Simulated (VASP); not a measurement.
Write the native input for VASP 6.6.1 that does the following.

```
Task                   : single point
Functional             : PBE
Potentials or basis    : VASP PAW PBE potentials, release 64 (Na_pv, Be, Hg)
Cutoff                 : 520 eV
k mesh                 : 12 × 12 × 2
Occupations            : gaussian, width 0.1 eV
Spin                   : no spin polarisation
Dipole correction      : no
Further INCAR settings : ALGO = Fast; EDIFF = 1e-07; NBANDS = 36
```

The structure of Na4BeHg2 lies in POSCAR:

```
Na4BeHg2
1.0
    3.4310580670      0.0000000000      0.0000000000
   -1.7155290335      2.9713834479      0.0000000000
    0.0000000000      0.0000000000     18.2115647727
Na Be Hg
4 1 2
Direct
    0.0000000000      0.0000000000     -0.0002326040
    0.6666666667      0.3333333333      0.2843736631
    0.0000000000      0.0000000000      0.4646726389
    0.0000000000      0.0000000000      0.7152871162
    0.3333333333      0.6666666667      0.5892747723
    0.3333333333      0.6666666667      0.1420016563
    0.3333333333      0.6666666667      0.8587018172
```

The cell was generated, and may not be a known phase.

The input as run:

INCAR

```
PREC = Accurate
ENCUT = 520
EDIFF = 1E-7
ISMEAR = 0
SIGMA = 0.1
LREAL = False
LASPH = True
NELM = 60
ALGO = Fast
ISIF = 2
LWAVE = False
LCHARG = False
GGA = PE
NBANDS = 36
```

KPOINTS

```
regular mesh
0
Gamma
  12 12 2
```

Potentials or basis: VASP PAW PBE potentials, release 64 (Na_pv, Be, Hg).

Run with:

```bash
$ cat potpaw_PBE.64/Na_pv/POTCAR potpaw_PBE.64/Be/POTCAR potpaw_PBE.64/Hg/POTCAR > POTCAR
$ mpirun -np 1 vasp_std > vasp.out
```

Results of the run:

```json
{
  "Pressure": "0.0 GPa",
  "Largest force": "0.008 eV/Å",
  "Band gap on the k mesh": "zero (bands 27 and 28 overlap by 2.89 eV)"
}
```

Caveat: spin-orbit coupling is left out, which moves the levels of the heavy elements.

Run time: 3.7 min on 1 thread of AMD EPYC 9R45 96-Core Processor (Zen 5), with other jobs on the host, peak memory 0.42 GiB.
